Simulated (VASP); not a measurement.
# Al (Fm-3m) in VASP: single point with PBE

Aim: the single point of Al with PBE.

All numbers are computed with VASP 6.6.1; they aren't measurements. Logs are shortened: lines on timing, memory, paths and dates and some standing lists are left out, and cuts for length are marked.

### Step 1. The cell of the first run

Symmetry: Fm-3m, No. 225, cubic system. The conventional cell has a = 4.041 Å, b = 4.041 Å, c = 4.041 Å, α = 90.00°, β = 90.00°, γ = 90.00°. Al (site symmetry m-3m) has 12 Al at 2.86 Å within 3.8 Å.

### Step 2. Single point, PBE

INCAR

```
SYSTEM = Al
  PREC = Accurate
  ENCUT = 500
  EDIFF = 1E-6
  ISMEAR = 0
  SIGMA = 0.1
  LREAL = .False.
  LASPH = .True.
  NELM = 120
  ALGO = Normal
  ISIF = 2
  LWAVE = .False.
  LCHARG = .False.
  GGA = PE
  NBANDS = 8
  GGA_COMPAT = .False.
```

KPOINTS

```
regular mesh
0
Gamma
  18 18 18
  0 0 0
```

POSCAR

```
Al
1.0
    0.0000000000      2.0207284924      2.0207284924
    2.0207284924      0.0000000000      2.0207284924
    2.0207284924      2.0207284924      0.0000000000
Al
1
Direct
    0.0000000000      0.0000000000      0.0000000000
```

Potentials or basis: VASP PAW PBE potentials, release 64 (Al).

Command:

```bash
$ cat potpaw_PBE.64/Al/POTCAR > POTCAR
$ mpirun -np 1 vasp_std > vasp.out
```

OUTCAR:

```text
SYSTEM = Al
   PREC = Accurate
   ENCUT = 500
   EDIFF = 1E-6
   ISMEAR = 0
   LREAL = .False.
   LASPH = .True.
   NELM = 120
   ISIF = 2
   GGA = PE

 ion  position               nearest neighbor table
   1  0.000  0.000  0.000-

  LATTYP: Found a face centered cubic cell.
 ALAT       =     4.0414569848

  Lattice vectors:

 A1 = (   0.0000000000,   2.0207284924,   2.0207284924)
 A2 = (   2.0207284924,   0.0000000000,   2.0207284924)
 A3 = (   2.0207284924,   2.0207284924,   0.0000000000)

Analysis of symmetry for initial positions (statically):
=====================================================================
 Subroutine PRICEL returns:
 Original cell was already a primitive cell.

 Routine SETGRP: Setting up the symmetry group for a
 face centered cubic supercell.

 Subroutine GETGRP returns: Found 48 space group operations
 (whereof 48 operations were pure point group operations)
 out of a pool of 48 trial point group operations.

The static configuration has the point symmetry O_h .

Analysis of symmetry for dynamics (positions and initial velocities):
=====================================================================
 Subroutine PRICEL returns:
 Original cell was already a primitive cell.

 Routine SETGRP: Setting up the symmetry group for a
 face centered cubic supercell.

 Subroutine GETGRP returns: Found 48 space group operations
 (whereof 48 operations were pure point group operations)
 out of a pool of 48 trial point group operations.

The dynamic configuration has the point symmetry O_h .

 Subroutine INISYM returns: Found 48 space group operations
 (whereof 48 operations are pure point group operations),
 and found     1 'primitive' translations

----------------------------------------------------------------------------------------

                                     Primitive cell

  volume of cell :      16.5027

  direct lattice vectors                    reciprocal lattice vectors
     0.000000000  2.020728492  2.020728492    -0.247435517  0.247435517  0.247435517
     2.020728492  0.000000000  2.020728492     0.247435517 -0.247435517  0.247435517
     2.020728492  2.020728492  0.000000000     0.247435517  0.247435517 -0.247435517

  length of vectors
     2.857741640  2.857741640  2.857741640     0.428570888  0.428570888  0.428570888

  position of ions in fractional coordinates (direct lattice)
     0.000000000  0.000000000  0.000000000

  ion indices of the primitive-cell ions
   primitive index   ion index
                 1           1

----------------------------------------------------------------------------------------

 KPOINTS: regular mesh

Automatic generation of k-mesh.
 Grid dimensions read from file:
 generate k-points for:   18   18   18

 Generating k-lattice:

  Cartesian coordinates                     Fractional coordinates (reciprocal lattice)
    -0.013746418  0.013746418  0.013746418     0.055555556  0.000000000  0.000000000
     0.013746418 -0.013746418  0.013746418     0.000000000  0.055555556  0.000000000
     0.013746418  0.013746418 -0.013746418     0.000000000  0.000000000  0.055555556

  Length of vectors
     0.023809494  0.023809494  0.023809494

  Shift w.r.t. Gamma in fractional coordinates (k-lattice)
     0.000000000  0.000000000  0.000000000

 Subroutine IBZKPT returns following result:
 ===========================================

 Found    195 irreducible k-points:

 Following reciprocal coordinates:
            Coordinates               Weight
  0.000000  0.000000  0.000000      1.000000
  0.055556  0.000000  0.000000      8.000000
  0.111111  0.000000  0.000000      8.000000
  0.166667  0.000000  0.000000      8.000000
  0.222222  0.000000  0.000000      8.000000
  0.277778  0.000000  0.000000      8.000000
[... 16 lines left out ...]
 -0.277778  0.055556  0.000000     24.000000
 -0.222222  0.055556  0.000000     24.000000
 [... further k-points ...]
   k-points           NKPTS =    195   k-points in BZ     NKDIM =    195   number of bands    NBANDS=      8
   number of dos      NEDOS =    301   number of ions     NIONS =      1
   total plane-waves  NPLWV =  13824
   dimension x,y,z NGX =    24 NGY =   24 NGZ =   24
   dimension x,y,z NGXF=    48 NGYF=   48 NGZF=   48
   ions per type =               1
   NGX,Y,Z   is equivalent  to a cutoff of  13.96, 13.96, 13.96 a.u.
   NGXF,Y,Z  is equivalent  to a cutoff of  27.92, 27.92, 27.92 a.u.
 SYSTEM =  Al
   PREC   = accura    normal or accurate (medium, high low for compatibility)
   ISTART =      0    job   : 0-new  1-cont  2-samecut
   ICHARG =      2    charge: 1-file 2-atom 10-const
   ISPIN  =      1    spin polarized calculation?
   LNONCOLLINEAR =      F non collinear calculations
   LSORBIT =      F    spin-orbit coupling
   LASPH  =      T    aspherical Exc in radial PAW
   ENCUT  =  500.0 eV  36.75 Ry    6.06 a.u.   5.21  5.21  5.21*2*pi/ulx,y,z
   NELM   =    120;   NELMIN=  2; NELMDL= -5     # of ELM steps
   EDIFF  = 0.1E-05   stopping-criterion for ELM
   LREAL  =      F    real-space projection
   EDIFFG = 0.1E-04   stopping-criterion for IOM
   NSW    =      0    number of steps for IOM
   IBRION =     -1    ionic relax: 0-MD 1-quasi-New 2-CG
   NFREE  =      0    steps in history (QN), initial steepest desc. (CG)
   ISIF   =      2    stress and relaxation
   ISYM   =      2    0-nonsym 1-usesym 2-fastsym
   POTIM  = 0.5000    time-step for ionic-motion
   TEBEG  =    0.0;   TEEND  =   0.0 temperature during run
   PSTRESS=    0.0 pullay stress
   NELECT =       3.0000    total number of electrons
   NUPDOWN=      -1.0000    fix difference up-down
   EMIN   =  10.00;   EMAX   =-10.00  energy-range for DOS
   EFERMI =   0.00;   METHOD = LEGACY
   ISMEAR =     0;   SIGMA  =   0.10  broadening in eV -4-tet -1-fermi 0-gaus
   EFERMI_NEDOS =   21; number of points for ismear=-14 and -15
   IALGO  =     38    algorithm
   IMIX   =      4    mixing-type and parameters
     AMIX     =   0.40;   BMIX     =  1.00
     AMIX_MAG =   1.60;   BMIX_MAG =  1.00
  volume/ion in A,a.u.               =      16.50       111.37
  Fermi-wavevector in a.u.,A,eV,Ry     =   0.927393  1.752519 11.701804  0.860058
  Thomas-Fermi vector in A             =   2.053458
   LORBIT       =      0    0 simple, 1 ext, 2 COOP (PROOUT), +10 PAW based schemes
   GGA     = PE    functional components
   LHFCALC =     F    Hartree Fock is set to
   AEXX    =    0.0000 exact exchange contribution
   IVDW    =     0    specifies the selected vdW correction
   LEPSILON=     F    determine dielectric tensor
   LRPA    =     F    only Hartree local field effects (RPA)
 non-spin polarized calculation
 Gauss-broadening in eV      SIGMA  =   0.10
  energy-cutoff  :      500.00
  volume of cell :       16.50
 maximum number of plane-waves:       444
 NGX is ok and might be reduce to    24

 number of electron       3.0000000 magnetization

 Free energy of the ion-electron system (eV)
  ---------------------------------------------------
  ext. energy  EPLUGINS =         0.00000000
  ---------------------------------------------------
  free energy    TOTEN  =        -3.74452317 eV

  energy without entropy =       -3.74159978  energy(sigma->0) =       -3.74306147

 E-fermi :   7.9897     XC(G=0): -10.1959

 val. band max:        7.9834298949   @ k =  -0.2778   0.2778   0.0556
 cond. band min:       7.9907916391   @ k =  -0.2778   0.5000   0.2222
 fundamental gap:      0.0073617441
 Fermi energy:         7.9897287334

 k-point     1 :       0.0000    0.0000    0.0000
  band No.  band energies     occupation
      1      -3.1347      2.00000
      2      20.6170      0.00000
      3      20.6170      0.00000
      4      20.6170      0.00000
      5      22.1076      0.00000
      6      22.1076      0.00000
      7      22.1076      0.00000
      8      24.4633      0.00000

 k-point     2 :       0.0556    0.0000    0.0000
  band No.  band energies     occupation
      1      -3.0508      2.00000
      2      19.0991      0.00000
      3      20.3047      0.00000
      4      20.3047      0.00000
      5      22.5506      0.00000
      6      22.5506      0.00000
      7      22.6831      0.00000
      8      25.3461      0.00000

 k-point     3 :       0.1111    0.0000    0.0000
  band No.  band energies     occupation
      1      -2.7994      2.00000
      2      16.8766      0.00000
      3      19.7929      0.00000
      4      19.7929      0.00000
      5      22.7464      0.00000
      6      23.4239      0.00000
      7      23.4239      0.00000
      8      25.9146      0.00000

 k-point     4 :       0.1667    0.0000    0.0000
  band No.  band energies     occupation
      1      -2.3814      2.00000
      2      14.6398      0.00000
      3      19.3473      0.00000
      4      19.3473      0.00000
      5      22.5843      0.00000
      6      24.0277      0.00000
      7      24.0277      0.00000
      8      25.2701      0.00000

 k-point     5 :       0.2222    0.0000    0.0000
  band No.  band energies     occupation
      1      -1.7982      2.00000
      2      12.4790      0.00000
      3      19.0200      0.00000
      4      19.0200      0.00000
      5      22.4138      0.00000
      6      23.2563      0.00000
      7      23.2563      0.00000
      8      26.2071      0.00000
[... 177 lines left out ...]
 k-point    22 :      -0.3333    0.0556    0.0000
  band No.  band energies     occupation
      1       0.2654      2.00000
      2       7.9462      1.46201
      3      17.1029      0.00000
      4      19.9106      0.00000
      5      20.0895      0.00000
      6      21.4612      0.00000
      7      22.9916      0.00000
      8      25.8744      0.00000

 k-point    23 :      -0.2778    0.0556    0.0000
  band No.  band energies     occupation
      1      -0.6940      2.00000
      2       9.8309      0.00000
      3      17.1204      0.00000
      4      19.9909      0.00000
      5      20.8910      0.00000
      6      22.3255      0.00000
      7      22.9439      0.00000
      8      26.6648      0.00000

 k-point    24 :      -0.2222    0.0556    0.0000
  band No.  band energies     occupation
      1      -1.4937      2.00000
      2      11.8391      0.00000
      3      17.2823      0.00000
      4      20.1336      0.00000
      5      21.8790      0.00000
      6      22.9295      0.00000
      7      23.3767      0.00000
      8      25.5789      0.00000

 [... further k-points ...]

------------------------ aborting loop because EDIFF is reached ----------------------------------------

  FORCE on cell =-STRESS in cart. coord.  units (eV):
  Direction    XX          YY          ZZ          XY          YZ          ZX
  --------------------------------------------------------------------------------------
  -------------------------------------------------------------------------------------
  Total       -0.0046644     -0.0046644     -0.0046644     -0.0000000     -0.0000000      0.0000000
  in kB       -0.4528524     -0.4528524     -0.4528524     -0.0000000     -0.0000000      0.0000000
  external PRESSURE =      -0.4528524 kB  Pullay stress =       0.0000000 kB

 VOLUME and BASIS-vectors are now :
 -----------------------------------------------------------------------------
  energy-cutoff  :      500.00
  volume of cell :       16.50
      direct lattice vectors                 reciprocal lattice vectors
     0.000000000  2.020728492  2.020728492    -0.247435517  0.247435517  0.247435517
     2.020728492  0.000000000  2.020728492     0.247435517 -0.247435517  0.247435517
     2.020728492  2.020728492  0.000000000     0.247435517  0.247435517 -0.247435517

 POSITION                                       TOTAL-FORCE (eV/Angst)
 -----------------------------------------------------------------------------------
      0.00000      0.00000      0.00000        -0.000000      0.000000     -0.000000
 -----------------------------------------------------------------------------------
    total drift:                                0.000000     -0.000000     -0.000000

  FREE ENERGIE OF THE ION-ELECTRON SYSTEM (eV)
  ---------------------------------------------------
  free  energy   TOTEN  =        -3.7445231693 eV

  energy  without entropy=       -3.7415997792  energy(sigma->0) =       -3.74306147
```

Wall time 19 s (1 thread of Intel Xeon 8481C, shared host); peak memory 0.14 GiB.

What came out:

```
Free energy            : -3.7445 eV
Pressure               : 0.0 GPa
Band gap on the k mesh : zero (an odd number of electrons rules out a gap without spin polarisation)
```
